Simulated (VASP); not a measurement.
# SiS2 (P-3m1) in VASP: notebook

The runs below take SiS2 through single point, with r2SCAN, HSE06.

All numbers are computed with VASP 6.6.1; they aren't measurements. Logs are shortened: lines on timing, memory, paths and dates and some standing lists are left out, and cuts for length are marked.

### Step 1. The cell of the first run

Symmetry: P-3m1, No. 164, trigonal system. The conventional cell has a = 3.281 Å, b = 3.281 Å, c = 5.893 Å, α = 90.00°, β = 90.00°, γ = 120.00°. Within 3.0 Å of Si (site symmetry -3m) lie 6 S at 2.31 Å. Within 3.0 Å of S (site symmetry 3m) lie 3 Si at 2.31 Å.

### Step 2. Single point, r2SCAN

Input file POSCAR:

```
SiS2
1.0
    3.2811377203      0.0000000000      0.0000000000
   -1.6405688601      2.8415486191      0.0000000000
    0.0000000000      0.0000000000      5.8925371536
Si S
1 2
Direct
    0.0000000000      0.0000000000      0.0000000000
    0.3333333333      0.6666666667      0.2228893834
    0.6666666667      0.3333333333      0.7771106166
```

Input file INCAR.step1:

```
PREC = Accurate ; ENCUT = 550
ISMEAR = 0 ; SIGMA = 0.01
LREAL = False ; LASPH = True
NELM = 120 ; NBANDS = 15
GGA = PE ; ALGO = Normal
EDIFF = 1E-5 ; LWAVE = True
LCHARG = False ; GGA_COMPAT = False
```

Input file INCAR.step2:

```
PREC = Accurate ; ENCUT = 550
EDIFF = 1E-6 ; ISMEAR = 0
SIGMA = 0.01 ; LREAL = False
LASPH = True ; NELM = 120
ALGO = Normal ; ISIF = 2
LWAVE = False ; LCHARG = True
METAGGA = R2SCAN ; LMIXTAU = True
LELF = True ; LVHAR = True
NBANDS = 15 ; ISTART = 1
GGA_COMPAT = False
```

Input file KPOINTS:

```
Automatic mesh
0
Gamma
  6 6 2
```

Potentials or basis: VASP PAW PBE potentials, release 64 (Si, S).

Started as:

```sh
cat potpaw_PBE.64/Si/POTCAR potpaw_PBE.64/S/POTCAR > POTCAR
cp INCAR.step1 INCAR
mpirun -np 1 vasp_std > vasp.out
cp INCAR.step2 INCAR
mpirun -np 1 vasp_std > vasp.out
```

OUTCAR:

```text
PREC = Accurate
   ENCUT = 550
   EDIFF = 1E-6
   ISMEAR = 0
   LREAL = False
   LASPH = True
   NELM = 120
   ISIF = 2
   METAGGA = R2SCAN
   ISTART = 1

 ion  position               nearest neighbor table
   1  0.000  0.000  0.000-   2 2.31   3 2.31   2 2.31   3 2.31   3 2.31   2 2.31
   2  0.333  0.667  0.223-   1 2.31   1 2.31   1 2.31
   3  0.667  0.333  0.777-   1 2.31   1 2.31   1 2.31

  LATTYP: Found a hexagonal cell.
 ALAT       =     3.2811377203
 C/A-ratio  =     1.7958822993

  Lattice vectors:

 A1 = (   3.2811377203,   0.0000000000,   0.0000000000)
 A2 = (  -1.6405688601,   2.8415486191,   0.0000000000)
 A3 = (   0.0000000000,   0.0000000000,   5.8925371536)

Analysis of symmetry for initial positions (statically):
=====================================================================
 Subroutine PRICEL returns:
 Original cell was already a primitive cell.

 Routine SETGRP: Setting up the symmetry group for a
 hexagonal supercell.

 Subroutine GETGRP returns: Found 12 space group operations
 (whereof 12 operations were pure point group operations)
 out of a pool of 24 trial point group operations.

The static configuration has the point symmetry D_3d.

Analysis of symmetry for dynamics (positions and initial velocities):
=====================================================================
 Subroutine PRICEL returns:
 Original cell was already a primitive cell.

 Routine SETGRP: Setting up the symmetry group for a
 hexagonal supercell.

 Subroutine GETGRP returns: Found 12 space group operations
 (whereof 12 operations were pure point group operations)
 out of a pool of 24 trial point group operations.

The dynamic configuration has the point symmetry D_3d.

 Subroutine INISYM returns: Found 12 space group operations
 (whereof 12 operations are pure point group operations),
 and found     1 'primitive' translations

----------------------------------------------------------------------------------------

                                     Primitive cell

  volume of cell :      54.9391

  direct lattice vectors                    reciprocal lattice vectors
     3.281137720  0.000000000  0.000000000     0.304772334  0.175960389  0.000000000
    -1.640568860  2.841548619  0.000000000     0.000000000  0.351920778  0.000000000
     0.000000000  0.000000000  5.892537154     0.000000000  0.000000000  0.169706185

  length of vectors
     3.281137720  3.281137720  5.892537154     0.351920778  0.351920778  0.169706185

  position of ions in fractional coordinates (direct lattice)
     0.000000000  0.000000000  0.000000000
     0.333333333  0.666666667  0.222889383
     0.666666667  0.333333333  0.777110617

  ion indices of the primitive-cell ions
   primitive index   ion index
                 1           1
                 2           2
                 3           3

----------------------------------------------------------------------------------------

 KPOINTS: Automatic mesh

Automatic generation of k-mesh.
 Grid dimensions read from file:
 generate k-points for:    6    6    2

 Generating k-lattice:

  Cartesian coordinates                     Fractional coordinates (reciprocal lattice)
     0.050795389  0.029326731  0.000000000     0.166666667 -0.000000000  0.000000000
     0.000000000  0.058653463  0.000000000     0.000000000  0.166666667  0.000000000
     0.000000000  0.000000000  0.084853092     0.000000000  0.000000000  0.500000000

  Length of vectors
     0.058653463  0.058653463  0.084853092

  Shift w.r.t. Gamma in fractional coordinates (k-lattice)
     0.000000000  0.000000000  0.000000000

 Subroutine IBZKPT returns following result:
 ===========================================

 Found     14 irreducible k-points:

 Following reciprocal coordinates:
            Coordinates               Weight
  0.000000  0.000000  0.000000      1.000000
  0.166667  0.000000  0.000000      6.000000
  0.333333  0.000000  0.000000      6.000000
  0.500000  0.000000  0.000000      3.000000
  0.166667  0.166667  0.000000      6.000000
  0.333333  0.166667  0.000000     12.000000
  0.333333  0.333333  0.000000      2.000000
  0.000000  0.000000  0.500000      1.000000
  0.166667  0.000000  0.500000      6.000000
  0.333333  0.000000  0.500000      6.000000
  0.500000  0.000000  0.500000      3.000000
  0.166667  0.166667  0.500000      6.000000
  0.333333  0.166667  0.500000     12.000000
  0.333333  0.333333  0.500000      2.000000
   k-points           NKPTS =     14   k-points in BZ     NKDIM =     14   number of bands    NBANDS=     15
   number of dos      NEDOS =    301   number of ions     NIONS =      3
   total plane-waves  NPLWV =  37632
   dimension x,y,z NGX =    28 NGY =   28 NGZ =   48
   dimension x,y,z NGXF=    56 NGYF=   56 NGZF=   96
   ions per type =               1   2
   NGX,Y,Z   is equivalent  to a cutoff of  14.19, 14.19, 13.54 a.u.
   NGXF,Y,Z  is equivalent  to a cutoff of  28.37, 28.37, 27.08 a.u.
 SYSTEM =  unknown system
   PREC   = accura    normal or accurate (medium, high low for compatibility)
   ISTART =      1    job   : 0-new  1-cont  2-samecut
   ICHARG =      0    charge: 1-file 2-atom 10-const
   ISPIN  =      1    spin polarized calculation?
   LNONCOLLINEAR =      F non collinear calculations
   LSORBIT =      F    spin-orbit coupling
   LASPH  =      T    aspherical Exc in radial PAW
   ENCUT  =  550.0 eV  40.42 Ry    6.36 a.u.   6.27  6.27 11.27*2*pi/ulx,y,z
   NELM   =    120;   NELMIN=  2; NELMDL=  0     # of ELM steps
   EDIFF  = 0.1E-05   stopping-criterion for ELM
   LREAL  =      F    real-space projection
   EDIFFG = 0.1E-04   stopping-criterion for IOM
   NSW    =      0    number of steps for IOM
   IBRION =     -1    ionic relax: 0-MD 1-quasi-New 2-CG
   NFREE  =      0    steps in history (QN), initial steepest desc. (CG)
   ISIF   =      2    stress and relaxation
   ISYM   =      2    0-nonsym 1-usesym 2-fastsym
   POTIM  = 0.5000    time-step for ionic-motion
   TEBEG  =    0.0;   TEEND  =   0.0 temperature during run
   PSTRESS=    0.0 pullay stress
   NELECT =      16.0000    total number of electrons
   NUPDOWN=      -1.0000    fix difference up-down
   EMIN   =  10.00;   EMAX   =-10.00  energy-range for DOS
   EFERMI =   0.00;   METHOD = LEGACY
   ISMEAR =     0;   SIGMA  =   0.01  broadening in eV -4-tet -1-fermi 0-gaus
   EFERMI_NEDOS =   21; number of points for ismear=-14 and -15
   IALGO  =     38    algorithm
   IMIX   =      4    mixing-type and parameters
     AMIX     =   0.40;   BMIX     =  1.00
     AMIX_MAG =   1.60;   BMIX_MAG =  1.00
  volume/ion in A,a.u.               =      18.31       123.58
  Fermi-wavevector in a.u.,A,eV,Ry     =   1.085144  2.050626 16.021382  1.177538
  Thomas-Fermi vector in A             =   2.221251
   LORBIT       =      0    0 simple, 1 ext, 2 COOP (PROOUT), +10 PAW based schemes
   METAGGA = R2SCAN    functional components
   LHFCALC =     F    Hartree Fock is set to
   AEXX    =    0.0000 exact exchange contribution
   IVDW    =     0    specifies the selected vdW correction
   LEPSILON=     F    determine dielectric tensor
   LRPA    =     F    only Hartree local field effects (RPA)
 non-spin polarized calculation
 Gauss-broadening in eV      SIGMA  =   0.01
  energy-cutoff  :      550.00
  volume of cell :       54.94
 maximum number of plane-waves:      1624
 NGX is ok and might be reduce to    28
   NGX = 13   NGY = 13   NGZ = 23

 number of electron      15.9999999 magnetization

 Free energy of the ion-electron system (eV)
  ---------------------------------------------------
  ext. energy  EPLUGINS =         0.00000000
  ---------------------------------------------------
  free energy    TOTEN  =       -26.65774998 eV

  energy without entropy =      -26.65774998  energy(sigma->0) =      -26.65774998

 E-fermi :   4.8175     XC(G=0): -10.2563

 val. band max:        4.7320312907   @ k =   0.1667   0.0000   0.0000
 cond. band min:       6.4864017696   @ k =   0.5000   0.0000   0.0000
 fundamental gap:      1.7543704789
 Fermi energy:         4.8175226529

 k-point     1 :       0.0000    0.0000    0.0000
  band No.  band energies     occupation
      1     -11.3534      2.00000
      2      -8.4213      2.00000
      3      -1.4370      2.00000
      4       4.2004      2.00000
      5       4.2004      2.00000
      6       4.3253      2.00000
      7       4.3253      2.00000
      8       4.5811      2.00000
      9       9.1986      0.00000
     10       9.8652      0.00000
     11      10.4572      0.00000
     12      10.4572      0.00000
     13      12.5789      0.00000
     14      13.7372      0.00000
     15      13.7372      0.00000

 k-point     2 :       0.1667    0.0000    0.0000
  band No.  band energies     occupation
      1     -10.9202      2.00000
      2      -8.1350      2.00000
      3      -1.1869      2.00000
      4       1.4819      2.00000
      5       2.9777      2.00000
      6       3.1052      2.00000
      7       4.5474      2.00000
      8       4.7320      2.00000
      9       8.9051      0.00000
     10      10.8900      0.00000
     11      11.1902      0.00000
     12      11.8886      0.00000
     13      12.6958      0.00000
     14      13.7452      0.00000
     15      14.6536      0.00000
[... 185 lines left out ...]
      3      -3.1003      2.00000
      4      -0.9945      2.00000
      5       0.4017      2.00000
      6       1.6685      2.00000
      7       3.5019      2.00000
      8       4.0478      2.00000
      9       8.1789      0.00000
     10      10.7384      0.00000
     11      11.6328      0.00000
     12      11.9640      0.00000
     13      12.5004      0.00000
     14      14.7435      0.00000
     15      16.0472      0.00000

 k-point    14 :       0.3333    0.3333    0.5000
  band No.  band energies     occupation
      1      -7.6570      2.00000
      2      -7.6570      2.00000
      3      -3.6872      2.00000
      4      -0.4615      2.00000
      5      -0.4615      2.00000
      6       0.0593      2.00000
      7       3.9569      2.00000
      8       3.9569      2.00000
      9       8.8175      0.00000
     10      11.1396      0.00000
     11      11.1396      0.00000
     12      12.4754      0.00000
     13      14.8722      0.00000
     14      15.1340      0.00000
     15      15.1340      0.00000

------------------------ aborting loop because EDIFF is reached ----------------------------------------

  FORCE on cell =-STRESS in cart. coord.  units (eV):
  Direction    XX          YY          ZZ          XY          YZ          ZX
  --------------------------------------------------------------------------------------
  -------------------------------------------------------------------------------------
  Total        0.2418556      0.2418556      0.1203178      0.0000000      0.0000000      0.0000000
  in kB        7.0531775      7.0531775      3.5087997      0.0000000      0.0000000      0.0000000
  external PRESSURE =       5.8717183 kB  Pullay stress =       0.0000000 kB

 VOLUME and BASIS-vectors are now :
 -----------------------------------------------------------------------------
  energy-cutoff  :      550.00
  volume of cell :       54.94
      direct lattice vectors                 reciprocal lattice vectors
     3.281137720  0.000000000  0.000000000     0.304772334  0.175960389  0.000000000
    -1.640568860  2.841548619  0.000000000     0.000000000  0.351920778  0.000000000
     0.000000000  0.000000000  5.892537154     0.000000000  0.000000000  0.169706185

 POSITION                                       TOTAL-FORCE (eV/Angst)
 -----------------------------------------------------------------------------------
      0.00000      0.00000      0.00000        -0.000000      0.000000     -0.000000
     -0.00000      1.89437      1.31338        -0.000000     -0.000000     -0.092393
      1.64057      0.94718      4.57915         0.000000      0.000000      0.092393
 -----------------------------------------------------------------------------------
    total drift:                               -0.000000      0.000000      0.000000

  FREE ENERGIE OF THE ION-ELECTRON SYSTEM (eV)
  ---------------------------------------------------
  free  energy   TOTEN  =       -26.6577499806 eV

  energy  without entropy=      -26.6577499806  energy(sigma->0) =      -26.65774998
```

Wall time 62 s (1 thread of Intel Xeon Platinum 8259CL at 2.50GHz (Skylake/Cascade Lake), shared host); peak memory 0.19 GiB.

Results:

- Free energy: -26.6577 eV
- Pressure: 0.6 GPa
- Largest force: 0.092 eV/Å
- Band gap on the k mesh: 1.75 eV, indirect (least direct gap 2.34 eV)

Forces on the atoms (eV/Å):
```
Si   0.000  0.000  0.000
S    0.000  0.000 -0.092
S    0.000  0.000  0.092
```

Caveat: the k points lie up to 0.53 Å⁻¹ apart; the PAW data sets were made with another functional, which shifts forces and pressure a little.

### Step 3. Single point, HSE06

POSCAR is that of step 2.

Input file INCAR.step1:

```
PREC = Accurate ; ENCUT = 400
EDIFF = 1E-5 ; ISMEAR = 0
SIGMA = 0.01 ; LREAL = F
LASPH = T ; NELM = 120
ALGO = Normal ; ISIF = 2
LWAVE = T ; LCHARG = F
GGA = PE ; NBANDS = 15
GGA_COMPAT = F
```

Input file INCAR.step2:

```
PREC = Accurate ; ENCUT = 400
EDIFF = 1E-6 ; ISMEAR = 0
SIGMA = 0.01 ; LREAL = F
LASPH = T ; NELM = 120
ALGO = Normal ; ISIF = 2
LWAVE = F ; LCHARG = F
GGA = PE ; LHFCALC = T
HFSCREEN = 0.2079 ; PRECFOCK = Normal
ISTART = 1 ; NBANDS = 15
GGA_COMPAT = F
```

KPOINTS is that of step 2.

Potentials or basis: VASP PAW PBE potentials, release 64 (Si, S).

Started as:

```sh
cat potpaw_PBE.64/Si/POTCAR potpaw_PBE.64/S/POTCAR > POTCAR
cp INCAR.step1 INCAR
mpirun -np 1 vasp_std > vasp.out
cp INCAR.step2 INCAR
mpirun -np 1 vasp_std > vasp.out
```

Wall time 8.4 min (1 thread of Intel Xeon Platinum 8259CL at 2.50GHz (Skylake/Cascade Lake), shared host); peak memory 0.25 GiB.

It converged, with:

```yaml
Free_energy: -18.5060 eV
Pressure: -1.1 GPa
Largest_force: 0.332 eV/Å
Band_gap_on_the_k_mesh: 2.24 eV, indirect (least direct gap 2.85 eV)
```

Forces in eV/Å, atoms in the order of the input:
```
Si   0.000  0.000  0.000
S    0.000  0.000 -0.332
S    0.000  0.000  0.332
```

Stress tensor (GPa, compression positive):
```
-1.13  0.00  0.00
 0.00 -1.13  0.00
 0.00  0.00 -0.90
```

Levels at points of the mesh, in eV from the valence-band top:
```tsv
k point	band 6	band 7	band 8	band 9	band 10	band 11
(0.00, 0.00, 0.00)	-0.46	-0.46	-0.27	4.93	5.60	6.44
(0.50, 0.00, 0.00)	-3.31	-1.38	-0.61	2.24	6.07	6.59
(0.00, 0.00, 0.50)	-0.49	-0.49	-0.49	5.43	5.65	6.28
(0.50, 0.00, 0.50)	-2.52	-1.25	-0.77	2.35	6.18	6.26
```

Caveat: the k points lie up to 0.53 Å⁻¹ apart; the PAW data sets were made with another functional, which shifts forces and pressure a little; this functional lacks dispersion, which binds the layers, so the pressure and a relaxed spacing across them are unreliable. A k mesh can miss the band edges.
